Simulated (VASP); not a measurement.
Wanted: the native input for a VASP 6.6.1 run.

```
Task                   : single point
Functional             : PBE
Potentials or basis    : VASP PAW PBE potentials, release 64 (Au, Rb_sv, Zr_sv)
Cutoff                 : 500 eV
k mesh                 : 7 × 7 × 5
Occupations            : fermi-dirac, width 0.1 eV
Spin                   : no spin polarisation
Dipole correction      : no
Further INCAR settings : ALGO = Normal; EDIFF = 1e-06; NBANDS = 41
```

The structure of RbZrAu lies in POSCAR:

```
RbZrAu
1.0
    3.3273710000      4.0878280000      0.0000000000
    3.3273710000     -4.0878280000      0.0000000000
    0.0000000000      0.0000000000     -6.6174540000
Au Rb Zr
2 2 2
Direct
    0.0000000000      0.0000000000      0.0000000000
    0.0000000000      0.0000000000      0.5000000000
    0.3690000000      0.6310000000      0.7500000000
    0.6310000000      0.3690000000      0.2500000000
    0.7933000000      0.2067000000      0.7500000000
    0.2067000000      0.7933000000      0.2500000000
```

One way to write it, as run:

INCAR

```
SYSTEM = RbZrAu
ALGO = Normal
EDIFF = 1E-6
ENCUT = 500
GGA = PE
GGA_COMPAT = .FALSE.
ISIF = 2
ISMEAR = -1
LASPH = .TRUE.
LCHARG = .TRUE.
LELF = .TRUE.
LREAL = .FALSE.
LVHAR = .TRUE.
LWAVE = .FALSE.
NBANDS = 41
NELM = 120
PREC = Accurate
SIGMA = 0.1
```

KPOINTS

```
k-points
0
G
  7 7 5
  0 0 0
```

Potentials or basis: VASP PAW PBE potentials, release 64 (Au, Rb_sv, Zr_sv).

Command:

```console
$ cat potpaw_PBE.64/Au/POTCAR potpaw_PBE.64/Rb_sv/POTCAR potpaw_PBE.64/Zr_sv/POTCAR > POTCAR
$ mpirun -np 1 vasp_std > vasp.out
```

It gave:

* Pressure: 11.5 GPa
* Largest force: 4.292 eV/Å
* Band gap on the k mesh: zero (bands 32 and 33 overlap by 0.23 eV)

Caveat: the stress differs along the axes, from 1 to 17 GPa; spin-orbit coupling is left out, which moves the levels of the heavy elements; forces of over 1 eV/Å act on the atoms, so gaps and moduli don't describe the material at rest.

It took 8.2 min on 1 thread of Intel Xeon 8481C, with other jobs on the host, peak memory 0.45 GiB.
